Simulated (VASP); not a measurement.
# ZrS (Fmmm) in VASP: a series of runs

The runs below take ZrS through single point, with PBEsol.

All numbers are computed with VASP 6.6.1; they aren't measurements. Logs are shortened: lines on timing, memory, paths and dates and some standing lists are left out, and cuts for length are marked.

## 1. The cell of the first run

The structure is orthorhombic, space group Fmmm (No. 69). Conventional cell: a = 5.184 Å, b = 5.250 Å, c = 5.316 Å, α = 90.00°, β = 90.00°, γ = 90.00°. Within 3.4 Å of Zr (site symmetry mmm) lie 6 S at 2.59 to 2.66 Å. S (site symmetry mmm) has 6 Zr at 2.59 to 2.66 Å within 3.4 Å.

## 2. Single point, PBEsol (strain +0.0125 x Voigt [1, -1, 0, 0, 0, 0])

Input file INCAR:

```
SYSTEM = ZrS
PREC = Accurate
ENCUT = 520
EDIFF = 1E-7
ISMEAR = 0
SIGMA = 0.15
LREAL = .False.
LASPH = .True.
NELM = 80
ALGO = Fast
ISIF = 2
LWAVE = .False.
LCHARG = .True.
GGA = PS
LELF = .True.
LVHAR = .True.
NBANDS = 16
```

Input file KPOINTS:

```
Automatic mesh
0
Gamma
  16 16 16
  0 0 0
```

Input file POSCAR:

```
ZrS
1.0
    0.0000000000      2.5921875000      2.6250000000
    2.6578125000      0.0000000000      2.6250000000
    2.6578125000      2.5921875000      0.0000000000
Zr S
1 1
Direct
    0.0000000000      0.0000000000      0.0000000000
    0.5000000000      0.5000000000      0.5000000000
```

Potentials or basis: VASP PAW PBE potentials, release 64 (Zr_sv, S).

On the command line:

```console
> cat potpaw_PBE.64/Zr_sv/POTCAR potpaw_PBE.64/S/POTCAR > POTCAR
> mpirun -np 1 vasp_std > vasp.out
```

OUTCAR:

```text
SYSTEM = ZrS
   PREC = Accurate
   ENCUT = 520
   EDIFF = 1E-7
   ISMEAR = 0
   LREAL = .False.
   LASPH = .True.
   NELM = 80
   ISIF = 2
   GGA = PS

 ion  position               nearest neighbor table
   1  0.000  0.000  0.000-   2 2.59   2 2.59   2 2.62   2 2.62   2 2.66   2 2.66
   2  0.500  0.500  0.500-   1 2.59   1 2.59   1 2.62   1 2.62   1 2.66   1 2.66

  LATTYP: Found a face centered orthorhombic cell.
 ALAT       =     5.1843750000
 B/A-ratio  =     1.0126582278
 C/A-ratio  =     1.0253164557

  Lattice vectors:

 A1 = (  -2.6578125000,   0.0000000000,  -2.6250000000)
 A2 = (  -2.6578125000,   2.5921875000,   0.0000000000)
 A3 = (   0.0000000000,   2.5921875000,  -2.6250000000)

Analysis of symmetry for initial positions (statically):
=====================================================================
 Subroutine PRICEL returns:
 Original cell was already a primitive cell.

 Routine SETGRP: Setting up the symmetry group for a
 face centered orthorhombic supercell.

 Subroutine GETGRP returns: Found  8 space group operations
 (whereof  8 operations were pure point group operations)
 out of a pool of  8 trial point group operations.

The static configuration has the point symmetry D_2h.

Analysis of symmetry for dynamics (positions and initial velocities):
=====================================================================
 Subroutine PRICEL returns:
 Original cell was already a primitive cell.

 Routine SETGRP: Setting up the symmetry group for a
 face centered orthorhombic supercell.

 Subroutine GETGRP returns: Found  8 space group operations
 (whereof  8 operations were pure point group operations)
 out of a pool of  8 trial point group operations.

The dynamic configuration has the point symmetry D_2h.

 Subroutine INISYM returns: Found  8 space group operations
 (whereof  8 operations are pure point group operations),
 and found     1 'primitive' translations

----------------------------------------------------------------------------------------

                                     Primitive cell

  volume of cell :      36.1701

  direct lattice vectors                    reciprocal lattice vectors
     0.000000000  2.592187500  2.625000000    -0.188124633  0.192887281  0.190476190
     2.657812500  0.000000000  2.625000000     0.188124633 -0.192887281  0.190476190
     2.657812500  2.592187500  0.000000000     0.188124633  0.192887281 -0.190476190

  length of vectors
     3.689181621  3.735584598  3.712600614     0.329965998  0.329965998  0.329965998

[... 81 lines left out ...]
   LREAL  =      F    real-space projection
   EDIFFG = 0.1E-05   stopping-criterion for IOM
   NSW    =      0    number of steps for IOM
   IBRION =     -1    ionic relax: 0-MD 1-quasi-New 2-CG
   NFREE  =      0    steps in history (QN), initial steepest desc. (CG)
   ISIF   =      2    stress and relaxation
   ISYM   =      2    0-nonsym 1-usesym 2-fastsym
   POTIM  = 0.5000    time-step for ionic-motion
   TEBEG  =    0.0;   TEEND  =   0.0 temperature during run
   PSTRESS=    0.0 pullay stress
   NELECT =      18.0000    total number of electrons
   NUPDOWN=      -1.0000    fix difference up-down
   EMIN   =  10.00;   EMAX   =-10.00  energy-range for DOS
   EFERMI =   0.00;   METHOD = LEGACY
   ISMEAR =     0;   SIGMA  =   0.15  broadening in eV -4-tet -1-fermi 0-gaus
   EFERMI_NEDOS =   21; number of points for ismear=-14 and -15
   IALGO  =     68    algorithm
   IMIX   =      4    mixing-type and parameters
     AMIX     =   0.40;   BMIX     =  1.00
     AMIX_MAG =   1.60;   BMIX_MAG =  1.00
  volume/ion in A,a.u.               =      18.09       122.04
  Fermi-wavevector in a.u.,A,eV,Ry     =   1.297326  2.451590 22.899335  1.683054
  Thomas-Fermi vector in A             =   2.428725
   LORBIT       =      0    0 simple, 1 ext, 2 COOP (PROOUT), +10 PAW based schemes
   GGA     = PS    functional components
   LHFCALC =     F    Hartree Fock is set to
   AEXX    =    0.0000 exact exchange contribution
   IVDW    =     0    specifies the selected vdW correction
   LEPSILON=     F    determine dielectric tensor
   LRPA    =     F    only Hartree local field effects (RPA)
 non-spin polarized calculation
 RMM-DIIS sequential band-by-band and
 Gauss-broadening in eV      SIGMA  =   0.15
  energy-cutoff  :      520.00
  volume of cell :       36.17
 maximum number of plane-waves:       994
   NGX = 13   NGY = 13   NGZ = 13

 number of electron      18.0000000 magnetization

 Free energy of the ion-electron system (eV)
  ---------------------------------------------------
  ext. energy  EPLUGINS =         0.00000000
  ---------------------------------------------------
  free energy    TOTEN  =       -16.47900764 eV

  energy without entropy =      -16.46477885  energy(sigma->0) =      -16.47189325

 E-fermi :  10.6057     XC(G=0): -11.4606

 val. band max:       10.6053249792   @ k =   0.3750  -0.3125   0.1875
 cond. band min:      10.6068540166   @ k =  -0.1875   0.1875   0.0000
 fundamental gap:      0.0015290374
 Fermi energy:        10.6057231507

 k-point     1 :       0.0000    0.0000    0.0000
  band No.  band energies     occupation
      1     -39.2790      2.00000
      2     -17.2822      2.00000
      3     -17.2750      2.00000
      4     -17.2682      2.00000
      5      -5.2152      2.00000
      6       7.0626      2.00000
[... 433 lines left out ...]
      3     -17.2834      2.00000
      4     -17.2743      2.00000
      5      -5.0841      2.00000
      6       6.2805      2.00000
[... 8 lines left out ...]
     15      18.1617      0.00000
     16      21.9445      0.00000

 [... further k-points ...]

------------------------ aborting loop because EDIFF is reached ----------------------------------------

  FORCE on cell =-STRESS in cart. coord.  units (eV):
  Direction    XX          YY          ZZ          XY          YZ          ZX
  --------------------------------------------------------------------------------------
  -------------------------------------------------------------------------------------
  Total       -2.0147438     -0.6672628     -1.4324031      0.0000000     -0.0000000      0.0000000
  in kB      -89.2442735    -29.5568018    -63.4491449      0.0000000     -0.0000000      0.0000000
  external PRESSURE =     -60.7500734 kB  Pullay stress =       0.0000000 kB

 VOLUME and BASIS-vectors are now :
 -----------------------------------------------------------------------------
  energy-cutoff  :      520.00
  volume of cell :       36.17
      direct lattice vectors                 reciprocal lattice vectors
     0.000000000  2.592187500  2.625000000    -0.188124633  0.192887281  0.190476190
     2.657812500  0.000000000  2.625000000     0.188124633 -0.192887281  0.190476190
     2.657812500  2.592187500  0.000000000     0.188124633  0.192887281 -0.190476190

 POSITION                                       TOTAL-FORCE (eV/Angst)
 -----------------------------------------------------------------------------------
      0.00000      0.00000      0.00000         0.000000     -0.000000      0.000000
      2.65781      2.59219      2.62500         0.000000      0.000000     -0.000000
 -----------------------------------------------------------------------------------
    total drift:                                0.000000      0.000000      0.000000

  FREE ENERGIE OF THE ION-ELECTRON SYSTEM (eV)
  ---------------------------------------------------
  free  energy   TOTEN  =       -16.4790076446 eV

  energy  without entropy=      -16.4647788472  energy(sigma->0) =      -16.47189325
```

It took 10 min on 1 thread of Oxide Virtual Turin-like, shared host; peak memory 0.4 GiB.

What came out:

| Property | Result |
| --- | --- |
| Free energy | -16.4790 eV |
| Pressure | -6.1 GPa |
| Band gap on the k mesh | zero (bands 9 and 10 overlap by 2.78 eV) |

Stress tensor (GPa, compression positive):
```
-8.92  0.00  0.00
 0.00 -2.96  0.00
 0.00  0.00 -6.34
```

Levels at points of the mesh, in eV from the Fermi level:
| k point | band 6 | band 7 | band 8 | band 9 | band 10 | band 11 | band 12 | band 13 |
| --- | --- | --- | --- | --- | --- | --- | --- | --- |
| (0.00, 0.00, 0.00) | -3.54 | -3.52 | -3.48 | -1.49 | -1.36 | -1.23 | -0.74 | -0.66 |
| (0.50, 0.00, 0.00) | -8.03 | -5.97 | -5.96 | 1.42 | 1.51 | 1.78 | 1.87 | 5.43 |
| (0.50, 0.50, 0.00) | -6.26 | -4.46 | -4.45 | -3.45 | 0.50 | 2.28 | 2.45 | 2.79 |
| (0.50, 0.00, 0.50) | -6.18 | -4.52 | -4.51 | -3.45 | 0.56 | 2.30 | 2.40 | 2.78 |
| (0.00, 0.50, 0.50) | -6.33 | -4.41 | -4.40 | -3.47 | 0.45 | 2.33 | 2.41 | 2.80 |

Caveat: the cell differs from its parent crystal (strain +0.0125 x Voigt [1, -1, 0, 0, 0, 0]); the stress differs along the axes, from -9 to -3 GPa; the PAW data sets were made with another functional, which shifts forces and pressure a little.

[end of part 1 of 2]
